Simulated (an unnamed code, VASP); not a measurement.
# One calculation of InAs, two programs

```xyz
2
Lattice="0.0000 3.0546 3.0546 3.0546 0.0000 3.0546 3.0546 3.0546 0.0000" Properties=species:S:1:pos:R:3 pbc="T T T"
In    0.0000    0.0000    0.0000
As    1.5273    1.5273    1.5273
```

Alike in both runs: task single point; functional PBE; k mesh 8 × 8 × 8; occupations fermi-dirac, width 0.02 eV; no spin polarisation.

|  | VASP | unnamed code |
| --- | --- | --- |
| version | VASP 6.6.1 | unnamed code |
| potentials or method | VASP PAW PBE potentials, release 64 (In_d, As) | plane waves, PAW |
| plane-wave cutoff (eV) | 500 | 420 |
| valence electrons in the cell | 18 | 28 |

```csv
,VASP,unnamed code,unnamed code less VASP
pressure (GPa),2.1,2.0,-0.06
```

The functional is the same, so the differences come from potentials, cutoffs and numerics. VASP's potentials hold 18 valence electrons a cell and the unnamed code's 28, so a difference there can come from the potentials and not from the codes.

How long it took:

- unnamed code: 2.6 s of wall time on 2 threads of an Arm Neoverse V2, started by `dft run input.yaml --threads 2 --pin off --max-ram 4608MiB --backend cpu --events-out ev --progress --plain --runs-dir out`.

Each time is that of a single run on a shared host, so it is rough. A run may also have computed things that aren't shown. The unnamed code was a development build. These times show the scale of the cost.
